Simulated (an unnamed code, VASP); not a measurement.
## One calculation of Te2Pt, two programs

The input INCAR:

```
  ALGO = Normal
  DIPOL = 0.5 0.5 0.395
  EDIFF = 1E-6
  ENCUT = 400
  GGA = PE
  GGA_COMPAT = F
  IDIPOL = 3
  ISIF = 2
  ISMEAR = 0
  IVDW = 12
  LASPH = T
  LCHARG = T
  LDIPOL = T
  LELF = T
  LREAL = F
  LVACPOTAV = T
  LVHAR = T
  LWAVE = F
  NBANDS = 31
  NELM = 120
  NELMDL = -8
  PREC = Accurate
  SIGMA = 0.05
```

File KPOINTS:

```
k-points
0
Gamma
  9 9 1
```

File POSCAR:

```
Te2Pt
1.0
    3.9734935633      0.0000000000      0.0000000000
   -1.9867467817      3.4411463676      0.0000000000
    0.0000000000      0.0000000000     23.1334675916
Te Pt
4 2
Direct
    0.6666666667      0.3333333333      0.1945233667
    0.3333333333      0.6666666667      0.3162834870
    0.5000000000      1.3333333333      0.4731990028
    0.1666666667      1.6666666667      0.5949591231
    0.0000000000      0.0000000000      0.2554034269
   -0.1666666667      1.0000000000      0.5340790629
```

Input for the unnamed code:

```yaml
crystal:
  lattice:
    - [3.9734935633, 0.0, 0.0]
    - [-1.9867467817, 3.4411463676, 0.0]
    - [0.0, 0.0, 23.1334675916]
  atoms:
    - { symbol: Te, position: [0.6666666667, 0.3333333333, 0.1945233667] }
    - { symbol: Pt, position: [0.0, 0.0, 0.2554034269] }
    - { symbol: Te, position: [0.3333333333, 0.6666666667, 0.316283487] }
    - { symbol: Te, position: [0.5, 1.3333333333, 0.4731990028] }
    - { symbol: Pt, position: [-0.1666666667, 1.0, 0.5340790629] }
    - { symbol: Te, position: [0.1666666667, 1.6666666667, 0.5949591231] }
basis:
  ecutwfc: 420
kpoints:
  mp_grid: { grid: [9, 9, 1] }
hamiltonian:
  xc: pbe
  pseudopotentials: { kind: paw, paw: { folder: soft_1 } }
  dispersion: d3bj
scf:
  occupations: { method: gaussian, width: 0.05 }
output:
  forces: true
  eigenvalues: true
efield:
  axis: 3
  dipole_correction: true
  ramp_width: 0.04
```

Alike in both runs: task single point; functional PBE; dispersion D3(BJ); k mesh 9 × 9 × 1; occupations gaussian, width 0.05 eV; no spin polarisation.

```csv
,VASP,unnamed code
version,VASP 6.6.1,unnamed code
potentials or method,"VASP PAW PBE potentials, release 64 (Te, Pt), cutoff 400 eV","scalar-relativistic, plane waves, PAW"
valence electrons in the cell,44,100
```

VASP gave:

| Property | Result |
| --- | --- |
| gap on the k mesh at the Fermi level (eV) | 0.37 |
| least direct gap on the mesh (eV) | 0.64 |
| rms of the force components (eV/Å) | 0.039 |

Question: What did the unnamed code give for the same quantities?

Answer: gap on the k mesh at the Fermi level (eV): 0.38; least direct gap on the mesh (eV): 0.65; rms of the force components (eV/Å): 0.042.

VASP's potentials hold 44 valence electrons a cell and the unnamed code's 100, so a difference there can come from the potentials and not from the codes.

Neither program's run includes spin-orbit coupling.

Cost of the runs:

- unnamed code: 109 s of wall time on 1 thread of an Arm Neoverse V1, started by `dft run input.yaml --threads 1 --pin off --max-ram 3072MiB --backend cpu --events-out ev --progress --plain --runs-dir out`.

Each time is that of a single run on a shared host, so it is rough. A time includes anything else that the run computed. The unnamed code was a development build.
